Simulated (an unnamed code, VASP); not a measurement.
## LiSi3N2: VASP beside the unnamed code

```
CELL_PARAMETERS angstrom
4.43444 0.00000 0.00000
-2.21722 3.84034 0.00000
0.00000 0.00000 4.91598
ATOMIC_POSITIONS crystal
Li 0.33333 0.66667 0.50000
Si 0.00000 0.00000 0.76240
Si 0.00000 0.00000 0.23760
Si 0.66667 0.33333 0.00000
N 0.33333 0.66667 0.12231
N 0.33333 0.66667 0.87769
```

Alike in both runs: functional PBE; k mesh 6 × 6 × 4; occupations gaussian, width 0.1 eV; no spin polarisation.

The unnamed code relaxed the structure, and its values are those at the end. VASP's run is a single point on that final structure, the one shown.

|  | VASP | unnamed code |
| --- | --- | --- |
| version | VASP 6.6.1 | unnamed code |
| potentials or method | VASP PAW PBE potentials, release 64 (Li_sv, Si, N) | scalar-relativistic, plane waves, PAW |
| plane-wave cutoff (eV) | 520 | 420 |
| valence electrons in the cell | 25 | 25 |

The unnamed code gave:

* gap on the k mesh at the Fermi level (eV): none
* rms of the force components (eV/Å): 0.009

Task: Estimate VASP's values.

Result: gap on the k mesh at the Fermi level (eV): none; rms of the force components (eV/Å): 0.116.

A gap of «none» marks a metal or a gap that the smearing closes. With one functional, cell and mesh, what is left measures potentials, basis and numerics.

Noted on VASP's run: the cutoff is under 1.25 times that of the potentials, so the pressure is a little rough; the standard files for N, O and F lose accuracy on very short bonds.

Time and hardware:

|  | VASP | unnamed code |
| --- | --- | --- |
| wall time | not given | 95 s |
| run on | 1 core | 1 thread |
| processor | virtual AMD Turin | AMD EPYC (Zen 3) |
| launch command | `mpirun -np 1 vasp_std > vasp.out` | `dft run input.yaml --threads 1 --pin off --max-ram 2560MiB --backend cpu --events-out ev --progress --plain --runs-dir out` |

Each run was timed once on a host shared with other jobs, which can slow it. The unnamed code's time covers its whole relaxation, of 11 steps. The unnamed code was a development build. These times show the scale of the cost.
